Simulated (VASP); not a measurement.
Write the native input for VASP 6.6.1 that does the following.

- Task: single point
- Functional: LDA
- Potentials or basis: VASP PAW LDA potentials, release 64 (Ag, As)
- Cutoff: 500 eV
- k mesh: 4 × 6 × 4
- Occupations: gaussian, width 0.1 eV
- Spin: no spin polarisation
- Dipole correction: no
- Further INCAR settings: ALGO = Normal; EDIFF = 1e-06; NBANDS = 24

The structure of AgAs lies in POSCAR:

```
AgAs
1.0
    4.9913820000      0.0000000000      0.0000000000
    0.0000000000      2.9607890000      0.0000000000
    0.0000000000      0.0000000000      5.1726990000
Ag As
2 2
Direct
    0.2500000000      0.0000000000      0.8352290000
    0.7500000000      0.0000000000      0.1647710000
    0.7500000000      0.5000000000      0.6656450000
    0.2500000000      0.5000000000      0.3343550000
```

One way to write it, as run:

INCAR

```
SYSTEM = AgAs
PREC     = Accurate       ! precision mode
ENCUT    = 500            ! plane-wave cutoff, eV
EDIFF    = 1E-6           ! SCF threshold, eV
ISMEAR   = 0              ! smearing method
SIGMA    = 0.1            ! smearing width, eV
LREAL    = .False.        ! projectors in reciprocal space
LASPH    = .True.         ! aspherical terms in the spheres
NELM     = 120            ! most SCF steps
ALGO     = Normal         ! electronic algorithm
ISIF     = 2              ! what is computed and relaxed
LWAVE    = .False.        ! write WAVECAR
LCHARG   = .False.        ! write CHGCAR
NBANDS   = 24             ! bands
GGA_COMPAT= .False.
```

KPOINTS

```
Automatic mesh
0
Gamma
  4 6 4
  0 0 0
```

Potentials or basis: VASP PAW LDA potentials, release 64 (Ag, As).

Command:

```console
$ cat potpaw_LDA.64/Ag/POTCAR potpaw_LDA.64/As/POTCAR > POTCAR
$ mpirun -np 1 vasp_std > vasp.out
```

Results of the run:

- Pressure: -8.3 GPa
- Largest force: 0.153 eV/Å
- Band gap on the k mesh: zero (bands 16 and 17 overlap by 2.13 eV)

Caveat: the cell stands under tension.

Wall time 41 s on 1 thread of Intel Xeon 8481C, with other jobs on the host, peak memory 0.19 GiB.
